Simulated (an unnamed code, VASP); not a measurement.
# Two plane-wave programs on SiB4Mo

INCAR

```
PREC = Accurate
ENCUT = 500
EDIFF = 1E-7
ISMEAR = 0
SIGMA = 0.1
LREAL = False
LASPH = True
NELM = 120
ALGO = Normal
ISIF = 3
LWAVE = False
LCHARG = False
GGA = PE
IBRION = 2
NSW = 100
EDIFFG = -0.01
GGA_COMPAT = False
NELMIN = 4
```

Contents of KPOINTS:

```
regular mesh
0
Gamma
  12 12 12
```

Contents of POSCAR:

```
SiB4Mo
1.0
    0.0000000000      2.9544894593      2.9544894593
    2.9544894593      0.0000000000      2.9544894593
    2.9544894593      2.9544894593      0.0000000000
Si B Mo
1 4 1
Direct
    0.0000000000      0.0000000000      0.0000000000
    0.8345549901      0.3884816700      0.3884816700
    0.3884816700      0.3884816700      0.3884816700
    0.3884816700      0.8345549901      0.3884816700
    0.3884816700      0.3884816700      0.8345549901
    0.7500000000      0.7500000000      0.7500000000
```

Input for the unnamed code:

```yaml
crystal:
  lattice:
    - [0.0, 2.9544894593, 2.9544894593]
    - [2.9544894593, 0.0, 2.9544894593]
    - [2.9544894593, 2.9544894593, 0.0]
  atoms:
    - { symbol: Si, position: [0.0, 0.0, 0.0] }
    - { symbol: B, position: [0.8345549901, 0.38848167, 0.38848167] }
    - { symbol: B, position: [0.38848167, 0.38848167, 0.38848167] }
    - { symbol: B, position: [0.38848167, 0.8345549901, 0.38848167] }
    - { symbol: B, position: [0.38848167, 0.38848167, 0.8345549901] }
    - { symbol: Mo, position: [0.75, 0.75, 0.75] }
basis:
  ecutwfc: 420
kpoints:
  mp_grid: { grid: [12, 12, 12] }
hamiltonian:
  xc: pbe
scf:
  occupations: { method: gaussian, width: 0.1 }
output:
  forces: true
  stress: true
  eigenvalues: true
  write_density: true
  write_potential: true
  elf: true
  volumetric_format: npy
relax:
  adjacent_minimum: "off"
  f_tol: 0.01
  max_steps: 80
  cell: { stress_tol: 0.05 }
```

Alike in both runs: task relaxation of cell and atoms; functional PBE; k mesh 12 × 12 × 12; occupations gaussian, width 0.1 eV; no spin polarisation.

|  | VASP | unnamed code |
| --- | --- | --- |
| version | VASP 6.6.1 | unnamed code |
| potentials or method | VASP PAW PBE potentials, release 64 (Si, B, Mo_sv) | scalar-relativistic, plane waves, PAW |
| plane-wave cutoff (eV) | 500 | 420 |
| valence electrons in the cell | 30 | 30 |

|  | VASP | unnamed code | unnamed code less VASP |
| --- | --- | --- | --- |
| gap on the k mesh at the Fermi level, each at its own relaxed structure (eV) | none | none | - |
| relaxed volume (Å³/atom) | 8.58 | 8.57 | -0.005 |
| relaxed length of the cell vector where the two differ most in proportion (Å) | 4.175 | 4.174 | -0.0009 |

A gap of «none» marks a metal or a gap that the smearing closes.

How long it took:

|  | unnamed code | VASP |
| --- | --- | --- |
| wall time | 47 s | not given |
| run on | 1 thread | 1 core |
| processor | Arm Neoverse V1 | Intel Xeon 8481C |
| launch command | `dft run input.yaml --threads 1 --pin off --max-ram 2560MiB --backend cpu --events-out ev --progress --plain --runs-dir out` | `mpirun -np 1 vasp_std > vasp.out` |

Each time is that of a single run on a shared host, so it is rough. The unnamed code's time covers its whole relaxation, of 5 steps. The unnamed code was a development build.
